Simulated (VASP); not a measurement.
Input of a VASP 6.6.1 run:

Contents of INCAR:

```
SYSTEM = PtCCl2O
PREC = Accurate
ENCUT = 520
EDIFF = 1E-8
ISMEAR = -1
SIGMA = 0.05
LREAL = Auto
LASPH = .True.
NELM = 60
ALGO = Normal
ISIF = 2
LWAVE = .False.
LCHARG = .False.
GGA = PE
LEFG = .True.
NBANDS = 84
```

The input KPOINTS:

```
regular mesh
0
Gamma
  3 3 9
  0 0 0
```

POSCAR

```
PtCCl2O
1.0
   11.1830000000      0.0000000000      0.0000000000
    0.0000000000     11.1830000000      0.0000000000
    0.0000000000      0.0000000000      3.5250000000
Pt C Cl O
4 4 8 4
Direct
    0.3915000000      0.1090500000      0.0000000000
    0.8909500000      0.3915000000      0.5000000000
    0.6085000000      0.8909500000      0.0000000000
    0.1090500000      0.6085000000      0.5000000000
    0.2260000000      0.1030000000      0.0000000000
    0.8970000000      0.2260000000      0.5000000000
    0.7740000000      0.8970000000      0.0000000000
    0.1030000000      0.7740000000      0.5000000000
    0.5957000000      0.1045000000      0.0000000000
    0.8955000000      0.5957000000      0.5000000000
    0.4043000000      0.8955000000      0.0000000000
    0.1045000000      0.4043000000      0.5000000000
    0.3826000000      0.2987000000      0.0000000000
    0.7013000000      0.3826000000      0.5000000000
    0.6174000000      0.7013000000      0.0000000000
    0.2987000000      0.6174000000      0.5000000000
    0.1300000000      0.1000000000      0.0000000000
    0.9000000000      0.1300000000      0.5000000000
    0.8700000000      0.9000000000      0.0000000000
    0.1000000000      0.8700000000      0.5000000000
```

Potentials or basis: VASP PAW PBE potentials, release 64 (Pt, C, Cl, O).

Run with:

```console
$ cat potpaw_PBE.64/Pt/POTCAR potpaw_PBE.64/C/POTCAR potpaw_PBE.64/Cl/POTCAR potpaw_PBE.64/O/POTCAR > POTCAR
$ mpirun -np 1 vasp_std > vasp.out
```

Question: Estimate the pressure.

Answer: 12.1 GPa.

Question: Estimate the largest force.

Answer: 11.794 eV/Å.

Question: Predict the band gap on the k mesh.

Answer: 1.44 eV.

Forces on the atoms (eV/Å):
```
Pt   -1.446  -3.370   0.000
Pt    3.370  -1.446   0.000
Pt    1.446   3.370   0.000
Pt   -3.370   1.446   0.000
C    11.782   0.530   0.000
C    -0.530  11.782   0.000
C   -11.782  -0.530   0.000
C     0.530 -11.782   0.000
Cl    0.815   0.204   0.000
Cl   -0.204   0.815   0.000
Cl   -0.815  -0.204   0.000
Cl    0.204  -0.815   0.000
Cl    0.149   3.339   0.000
Cl   -3.339   0.149   0.000
Cl   -0.149  -3.339   0.000
Cl    3.339  -0.149   0.000
O   -11.630  -0.353   0.000
O     0.353 -11.630   0.000
O    11.630   0.353   0.000
O    -0.353  11.630   0.000
```

Caveat: the stress differs along the axes, from 3 to 17 GPa; without QUAD_EFG the Cq values of the log hold for a quadrupole moment of 1 mb, not for the nuclei; spin-orbit coupling is left out, which moves the levels of the heavy elements; forces of over 1 eV/Å act on the atoms, so gaps and moduli don't describe the material at rest. A hybrid or GW would open this gap; PBE tends to underestimate it.

Time and hardware: the VASP run behind this (20 atoms in its input) took 19 min (wall time) on one MPI rank of Intel Xeon 8481C. The host was shared with other jobs, which can slow a run.
